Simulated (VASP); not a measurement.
# Hg (Im-3m) in VASP: further runs

Runs on Hg. Level: LDA. Tasks: single point.

All numbers are computed with VASP 6.6.1; they aren't measurements. Logs are shortened: lines on timing, memory, paths and dates and some standing lists are left out, and cuts for length are marked.

## (1) The cell of the first run

It takes space group Im-3m (No. 229, cubic). The conventional cell has a = 2.828 Å, b = 2.828 Å, c = 2.828 Å, α = 90.00°, β = 90.00°, γ = 90.00°. Within 3.2 Å of Hg (site symmetry m-3m) lie 14 Hg at 2.45 to 2.83 Å.

## (2) Single point, LDA (11.31 Å³/atom)

Contents of INCAR:

```
PREC = Accurate
ENCUT = 500
EDIFF = 1E-6
ISMEAR = -1
SIGMA = 0.08
LREAL = F
LASPH = T
NELM = 120
ALGO = Normal
ISIF = 2
LWAVE = F
LCHARG = F
GGA = CA
NBANDS = 12
GGA_COMPAT = F
```

Contents of KPOINTS:

```
regular mesh
0
Gamma
  19 19 19
```

Contents of POSCAR:

```
Hg
1.0
   -1.4141553353      1.4141553353      1.4141553353
    1.4141553353     -1.4141553353      1.4141553353
    1.4141553353      1.4141553353     -1.4141553353
Hg
1
Direct
    0.0000000000      0.0000000000      0.0000000000
```

Potentials or basis: VASP PAW LDA potentials, release 64 (Hg).

Launch:

```sh
$ cat potpaw_LDA.64/Hg/POTCAR > POTCAR
$ mpirun -np 1 vasp_std > vasp.out
```

OUTCAR:

```text
PREC = Accurate
   ENCUT = 500
   EDIFF = 1E-6
   ISMEAR = -1
   LREAL = F
   LASPH = T
   NELM = 120
   ISIF = 2
   GGA = CA

 ion  position               nearest neighbor table
   1  0.000  0.000  0.000-

  LATTYP: Found a body centered cubic cell.
 ALAT       =     2.8283106706

  Lattice vectors:

 A1 = (  -1.4141553353,   1.4141553353,   1.4141553353)
 A2 = (   1.4141553353,  -1.4141553353,   1.4141553353)
 A3 = (   1.4141553353,   1.4141553353,  -1.4141553353)

Analysis of symmetry for initial positions (statically):
=====================================================================
 Subroutine PRICEL returns:
 Original cell was already a primitive cell.

 Routine SETGRP: Setting up the symmetry group for a
 body centered cubic supercell.

 Subroutine GETGRP returns: Found 48 space group operations
 (whereof 48 operations were pure point group operations)
 out of a pool of 48 trial point group operations.

The static configuration has the point symmetry O_h .

Analysis of symmetry for dynamics (positions and initial velocities):
=====================================================================
 Subroutine PRICEL returns:
 Original cell was already a primitive cell.

 Routine SETGRP: Setting up the symmetry group for a
 body centered cubic supercell.

 Subroutine GETGRP returns: Found 48 space group operations
 (whereof 48 operations were pure point group operations)
 out of a pool of 48 trial point group operations.

The dynamic configuration has the point symmetry O_h .

 Subroutine INISYM returns: Found 48 space group operations
 (whereof 48 operations are pure point group operations),
 and found     1 'primitive' translations

----------------------------------------------------------------------------------------

                                     Primitive cell

  volume of cell :      11.3123

  direct lattice vectors                    reciprocal lattice vectors
    -1.414155335  1.414155335  1.414155335     0.000000000  0.353567948  0.353567948
     1.414155335 -1.414155335  1.414155335     0.353567948  0.000000000  0.353567948
     1.414155335  1.414155335 -1.414155335     0.353567948  0.353567948  0.000000000

  length of vectors
     2.449388891  2.449388891  2.449388891     0.500020587  0.500020587  0.500020587

  position of ions in fractional coordinates (direct lattice)
     0.000000000  0.000000000  0.000000000

  ion indices of the primitive-cell ions
   primitive index   ion index
                 1           1

----------------------------------------------------------------------------------------

 KPOINTS: regular mesh

Automatic generation of k-mesh.
 Grid dimensions read from file:
 generate k-points for:   19   19   19

 Generating k-lattice:

  Cartesian coordinates                     Fractional coordinates (reciprocal lattice)
     0.000000000  0.018608839  0.018608839     0.052631579  0.000000000  0.000000000
     0.018608839  0.000000000  0.018608839     0.000000000  0.052631579  0.000000000
     0.018608839  0.018608839  0.000000000     0.000000000  0.000000000  0.052631579

  Length of vectors
     0.026316873  0.026316873  0.026316873

  Shift w.r.t. Gamma in fractional coordinates (k-lattice)
     0.000000000  0.000000000  0.000000000

 Subroutine IBZKPT returns following result:
 ===========================================

 Found    220 irreducible k-points:

 Following reciprocal coordinates:
            Coordinates               Weight
  0.000000  0.000000  0.000000      1.000000
  0.052632  0.000000  0.000000     12.000000
  0.105263  0.000000  0.000000     12.000000
  0.157895  0.000000  0.000000     12.000000
  0.210526  0.000000  0.000000     12.000000
  0.263158  0.000000  0.000000     12.000000
[... 16 lines left out ...]
  0.263158  0.105263  0.000000     48.000000
  0.315789  0.105263  0.000000     48.000000
 [... further k-points ...]
   k-points           NKPTS =    220   k-points in BZ     NKDIM =    220   number of bands    NBANDS=     12
   number of dos      NEDOS =    301   number of ions     NIONS =      1
   total plane-waves  NPLWV =   5832
   dimension x,y,z NGX =    18 NGY =   18 NGZ =   18
   dimension x,y,z NGXF=    36 NGYF=   36 NGZF=   36
   ions per type =               1
   NGX,Y,Z   is equivalent  to a cutoff of  12.22, 12.22, 12.22 a.u.
   NGXF,Y,Z  is equivalent  to a cutoff of  24.43, 24.43, 24.43 a.u.
 SYSTEM =  unknown system
   PREC   = accura    normal or accurate (medium, high low for compatibility)
   ISTART =      0    job   : 0-new  1-cont  2-samecut
   ICHARG =      2    charge: 1-file 2-atom 10-const
   ISPIN  =      1    spin polarized calculation?
   LNONCOLLINEAR =      F non collinear calculations
   LSORBIT =      F    spin-orbit coupling
   LASPH  =      T    aspherical Exc in radial PAW
   ENCUT  =  500.0 eV  36.75 Ry    6.06 a.u.   4.47  4.47  4.47*2*pi/ulx,y,z
   NELM   =    120;   NELMIN=  2; NELMDL= -5     # of ELM steps
   EDIFF  = 0.1E-05   stopping-criterion for ELM
   LREAL  =      F    real-space projection
[... 7 lines left out ...]
   TEBEG  =    0.0;   TEEND  =   0.0 temperature during run
   PSTRESS=    0.0 pullay stress
   NELECT =      12.0000    total number of electrons
   NUPDOWN=      -1.0000    fix difference up-down
   EMIN   =  10.00;   EMAX   =-10.00  energy-range for DOS
   EFERMI =   0.00;   METHOD = LEGACY
   ISMEAR =    -1;   SIGMA  =   0.08  broadening in eV -4-tet -1-fermi 0-gaus
   EFERMI_NEDOS =   21; number of points for ismear=-14 and -15
   IALGO  =     38    algorithm
   IMIX   =      4    mixing-type and parameters
     AMIX     =   0.40;   BMIX     =  1.00
     AMIX_MAG =   1.60;   BMIX_MAG =  1.00
  volume/ion in A,a.u.               =      11.31        76.34
  Fermi-wavevector in a.u.,A,eV,Ry     =   1.669622  3.155128 37.928108  2.787637
  Thomas-Fermi vector in A             =   2.755262
   LORBIT       =      0    0 simple, 1 ext, 2 COOP (PROOUT), +10 PAW based schemes
   GGA     = CA    functional components
   LHFCALC =     F    Hartree Fock is set to
   AEXX    =    0.0000 exact exchange contribution
   IVDW    =     0    specifies the selected vdW correction
   LEPSILON=     F    determine dielectric tensor
   LRPA    =     F    only Hartree local field effects (RPA)
 non-spin polarized calculation
  energy-cutoff  :      500.00
  volume of cell :       11.31
 maximum number of plane-waves:       321
 NGX is ok and might be reduce to    18

 number of electron      11.9999997 magnetization

 Free energy of the ion-electron system (eV)
  ---------------------------------------------------
  ext. energy  EPLUGINS =         0.00000000
  ---------------------------------------------------
  free energy    TOTEN  =         4.29844153 eV

  energy without entropy =        4.30357684  energy(sigma->0) =        4.30100919

 E-fermi :  14.3225     XC(G=0): -15.4949

 val. band max:       14.3031506139   @ k =   0.4211   0.1053   0.0526
 cond. band min:      14.3592096854   @ k =  -0.4211  -0.4211   0.1053
 fundamental gap:      0.0560590716
 Fermi energy:        14.3224998890

 k-point     1 :       0.0000    0.0000    0.0000
  band No.  band energies     occupation
      1      -5.8265      2.00000
      2       0.2691      2.00000
      3       0.2691      2.00000
      4       0.2691      2.00000
      5       3.5634      2.00000
      6       3.5634      2.00000
      7      28.2188      0.00000
      8      28.2188      0.00000
      9      28.2188      0.00000
     10      39.4544      0.00000
     11      39.4544      0.00000
     12      42.1087      0.00000

 k-point     2 :       0.0526    0.0000    0.0000
  band No.  band energies     occupation
      1      -5.6775      2.00000
      2       0.2108      2.00000
      3       0.2744      2.00000
      4       0.3947      2.00000
      5       3.4868      2.00000
      6       3.5683      2.00000
      7      28.2806      0.00000
      8      28.3103      0.00000
      9      28.4255      0.00000
     10      38.0653      0.00000
     11      38.9141      0.00000
     12      41.5980      0.00000

 k-point     3 :       0.1053    0.0000    0.0000
  band No.  band energies     occupation
      1      -5.2467      2.00000
      2       0.0450      2.00000
      3       0.2859      2.00000
      4       0.7658      2.00000
      5       3.2984      2.00000
      6       3.5846      2.00000
      7      28.3722      0.00000
      8      28.4192      0.00000
      9      29.0301      0.00000
     10      36.2888      0.00000
     11      37.3839      0.00000
     12      40.2179      0.00000
[... 286 lines left out ...]
 k-point    23 :       0.2632    0.1053    0.0000
  band No.  band energies     occupation
      1      -2.6856      2.00000
      2      -0.9861      2.00000
      3       0.9873      2.00000
      4       2.9914      2.00000
      5       3.9695      2.00000
      6       5.1450      2.00000
      7      21.5258      0.00000
      8      25.0760      0.00000
      9      29.0615      0.00000
     10      33.2423      0.00000
     11      37.9915      0.00000
     12      38.9334      0.00000

 k-point    24 :       0.3158    0.1053    0.0000
  band No.  band energies     occupation
      1      -2.7567      2.00000
      2      -1.2142      2.00000
      3       1.9476      2.00000
      4       3.2380      2.00000
      5       4.1487      2.00000
      6       6.4608      2.00000
      7      18.8524      0.00000
      8      24.1142      0.00000
      9      27.7317      0.00000
     10      34.5431      0.00000
     11      38.5490      0.00000
     12      38.8924      0.00000

 [... further k-points ...]

------------------------ aborting loop because EDIFF is reached ----------------------------------------

  FORCE on cell =-STRESS in cart. coord.  units (eV):
  Direction    XX          YY          ZZ          XY          YZ          ZX
  --------------------------------------------------------------------------------------
  -------------------------------------------------------------------------------------
  Total       22.7698114     22.7698114     22.7698114     -0.0000000     -0.0000000      0.0000000
  in kB     3224.9179970   3224.9179970   3224.9179970     -0.0000000     -0.0000000      0.0000000
  external PRESSURE =    3224.9179970 kB  Pullay stress =       0.0000000 kB

 VOLUME and BASIS-vectors are now :
 -----------------------------------------------------------------------------
  energy-cutoff  :      500.00
  volume of cell :       11.31
      direct lattice vectors                 reciprocal lattice vectors
    -1.414155335  1.414155335  1.414155335     0.000000000  0.353567948  0.353567948
     1.414155335 -1.414155335  1.414155335     0.353567948  0.000000000  0.353567948
     1.414155335  1.414155335 -1.414155335     0.353567948  0.353567948  0.000000000

 POSITION                                       TOTAL-FORCE (eV/Angst)
 -----------------------------------------------------------------------------------
      0.00000      0.00000      0.00000         0.000000      0.000000      0.000000
 -----------------------------------------------------------------------------------
    total drift:                                0.000000     -0.000000     -0.000000

  FREE ENERGIE OF THE ION-ELECTRON SYSTEM (eV)
  ---------------------------------------------------
  free  energy   TOTEN  =         4.2984415347 eV

  energy  without entropy=        4.3035768395  energy(sigma->0) =        4.30100919
```

It took 33 s on 1 thread of Intel Xeon 8481C, shared host; peak memory 0.14 GiB.

What came out:

- Free energy: 4.2984 eV
- Pressure: 322.5 GPa
- Band gap on the k mesh: zero (bands 6 and 7 overlap by 2.21 eV)

Caveat: the cell stands under pressure; spin-orbit coupling is left out, which moves the levels of the heavy elements.

## (3) Single point, LDA

This run uses another cell than the first one, of 22.53 Å³/atom.

Contents of INCAR:

```
SYSTEM = Hg
PREC     = Accurate       ! precision mode
ENCUT    = 500            ! plane-wave cutoff, eV
EDIFF    = 1E-6           ! SCF threshold, eV
ISMEAR   = -1             ! smearing method
SIGMA    = 0.08           ! smearing width, eV
LREAL    = .False.        ! projectors in reciprocal space
LASPH    = .True.         ! aspherical terms in the spheres
NELM     = 120            ! most SCF steps
ALGO     = Normal         ! electronic algorithm
ISIF     = 2              ! what is computed and relaxed
LWAVE    = .False.        ! write WAVECAR
LCHARG   = .False.        ! write CHGCAR
GGA      = CA             ! functional
NBANDS   = 12             ! bands
GGA_COMPAT= .False.
```

Contents of KPOINTS:

```
regular mesh
0
Gamma
  19 19 19
  0 0 0
```

Contents of POSCAR:

```
Hg
1.0
   -1.7793547581      1.7793547581      1.7793547581
    1.7793547581     -1.7793547581      1.7793547581
    1.7793547581      1.7793547581     -1.7793547581
Hg
1
Direct
    0.0000000000      0.0000000000      0.0000000000
```

Potentials or basis: VASP PAW LDA potentials, release 64 (Hg).

Launch:

```sh
$ cat potpaw_LDA.64/Hg/POTCAR > POTCAR
$ mpirun -np 1 vasp_std > vasp.out
```

OUTCAR:

```text
SYSTEM = Hg
   PREC = Accurate
   ENCUT = 500
   EDIFF = 1E-6
   ISMEAR = -1
   LREAL = .False.
   LASPH = .True.
   NELM = 120
   ISIF = 2
   GGA = CA

 ion  position               nearest neighbor table
   1  0.000  0.000  0.000-

  LATTYP: Found a body centered cubic cell.
 ALAT       =     3.5587095162

  Lattice vectors:

 A1 = (  -1.7793547581,   1.7793547581,   1.7793547581)
 A2 = (   1.7793547581,  -1.7793547581,   1.7793547581)
 A3 = (   1.7793547581,   1.7793547581,  -1.7793547581)

Analysis of symmetry for initial positions (statically):
=====================================================================
 Subroutine PRICEL returns:
 Original cell was already a primitive cell.

 Routine SETGRP: Setting up the symmetry group for a
 body centered cubic supercell.

 Subroutine GETGRP returns: Found 48 space group operations
 (whereof 48 operations were pure point group operations)
 out of a pool of 48 trial point group operations.

The static configuration has the point symmetry O_h .

Analysis of symmetry for dynamics (positions and initial velocities):
=====================================================================
 Subroutine PRICEL returns:
 Original cell was already a primitive cell.

 Routine SETGRP: Setting up the symmetry group for a
 body centered cubic supercell.

 Subroutine GETGRP returns: Found 48 space group operations
 (whereof 48 operations were pure point group operations)
 out of a pool of 48 trial point group operations.

The dynamic configuration has the point symmetry O_h .

 Subroutine INISYM returns: Found 48 space group operations
 (whereof 48 operations are pure point group operations),
 and found     1 'primitive' translations

----------------------------------------------------------------------------------------

                                     Primitive cell
[... 113 lines left out ...]
   LORBIT       =      0    0 simple, 1 ext, 2 COOP (PROOUT), +10 PAW based schemes
   GGA     = CA    functional components
   LHFCALC =     F    Hartree Fock is set to
   AEXX    =    0.0000 exact exchange contribution
   IVDW    =     0    specifies the selected vdW correction
   LEPSILON=     F    determine dielectric tensor
   LRPA    =     F    only Hartree local field effects (RPA)
 non-spin polarized calculation
  energy-cutoff  :      500.00
  volume of cell :       22.53
 maximum number of plane-waves:       603
   NGX = 11   NGY = 11   NGZ = 11

 number of electron      12.0000004 magnetization

 Free energy of the ion-electron system (eV)
  ---------------------------------------------------
  ext. energy  EPLUGINS =         0.00000000
  ---------------------------------------------------
  free energy    TOTEN  =        -0.94492293 eV

  energy without entropy =       -0.93979233  energy(sigma->0) =       -0.94235763

 E-fermi :   2.8311     XC(G=0): -11.4401

 val. band max:        2.8215293628   @ k =  -0.4211  -0.4737   0.0526
 cond. band min:       2.8871079345   @ k =  -0.4737  -0.4737   0.1579
 fundamental gap:      0.0655785717
 Fermi energy:         2.8311251100

 k-point     1 :       0.0000    0.0000    0.0000
  band No.  band energies     occupation
      1      -6.5770      2.00000
      2      -4.3577      2.00000
      3      -4.3577      2.00000
      4      -4.3577      2.00000
      5      -3.3589      2.00000
      6      -3.3589      2.00000
      7      18.1988      0.00000
      8      18.1988      0.00000
      9      18.1988      0.00000
     10      19.7822      0.00000
     11      19.7822      0.00000
     12      19.7822      0.00000
[... 331 lines left out ...]
 k-point    24 :       0.3158    0.1053    0.0000
  band No.  band energies     occupation
      1      -5.1197      2.00000
      2      -4.7365      2.00000
      3      -3.5444      2.00000
      4      -3.4223      2.00000
      5      -3.1602      2.00000
      6      -1.4212      2.00000
      7       6.0076      0.00000
      8      11.6710      0.00000
      9      13.6417      0.00000
     10      18.7702      0.00000
     11      20.5407      0.00000
     12      22.0436      0.00000

 [... further k-points ...]

------------------------ aborting loop because EDIFF is reached ----------------------------------------

  FORCE on cell =-STRESS in cart. coord.  units (eV):
  Direction    XX          YY          ZZ          XY          YZ          ZX
  --------------------------------------------------------------------------------------
  -------------------------------------------------------------------------------------
  Total        0.0834127      0.0834127      0.0834127     -0.0000000     -0.0000000     -0.0000000
  in kB        5.9305542      5.9305542      5.9305542     -0.0000000     -0.0000000     -0.0000000
  external PRESSURE =       5.9305542 kB  Pullay stress =       0.0000000 kB

 VOLUME and BASIS-vectors are now :
 -----------------------------------------------------------------------------
  energy-cutoff  :      500.00
  volume of cell :       22.53
      direct lattice vectors                 reciprocal lattice vectors
    -1.779354758  1.779354758  1.779354758     0.000000000  0.281000738  0.281000738
     1.779354758 -1.779354758  1.779354758     0.281000738  0.000000000  0.281000738
     1.779354758  1.779354758 -1.779354758     0.281000738  0.281000738  0.000000000

 POSITION                                       TOTAL-FORCE (eV/Angst)
 -----------------------------------------------------------------------------------
      0.00000      0.00000      0.00000         0.000000      0.000000     -0.000000
 -----------------------------------------------------------------------------------
    total drift:                               -0.000000      0.000000      0.000000

  FREE ENERGIE OF THE ION-ELECTRON SYSTEM (eV)
  ---------------------------------------------------
  free  energy   TOTEN  =        -0.9449229320 eV

  energy  without entropy=       -0.9397923298  energy(sigma->0) =       -0.94235763
```

stdout:

```text
POSCAR found type information on POSCAR Hg
 POSCAR found :  1 types and       1 ions
 scaLAPACK will be used
 LDA part: xc-table for (Slater(with rela. corr.)+CA(PZ))
 , standard interpolation
 POSCAR, INCAR and KPOINTS ok, starting setup
 FFT: planning ... GRIDC
 FFT: planning ... GRID_SOFT
 FFT: planning ... GRID
 WAVECAR not read
 entering main loop
```

It took 19 s on 1 thread of Intel Xeon (Emerald Rapids), shared host; peak memory 0.17 GiB.

What came out:

- Free energy: -0.9449 eV
- Pressure: 0.6 GPa
- Band gap on the k mesh: zero (bands 6 and 7 overlap by 3.86 eV)

Caveat: spin-orbit coupling is left out, which moves the levels of the heavy elements.

The gap in the log of VASP goes by the Fermi energy; the results here count the filled bands.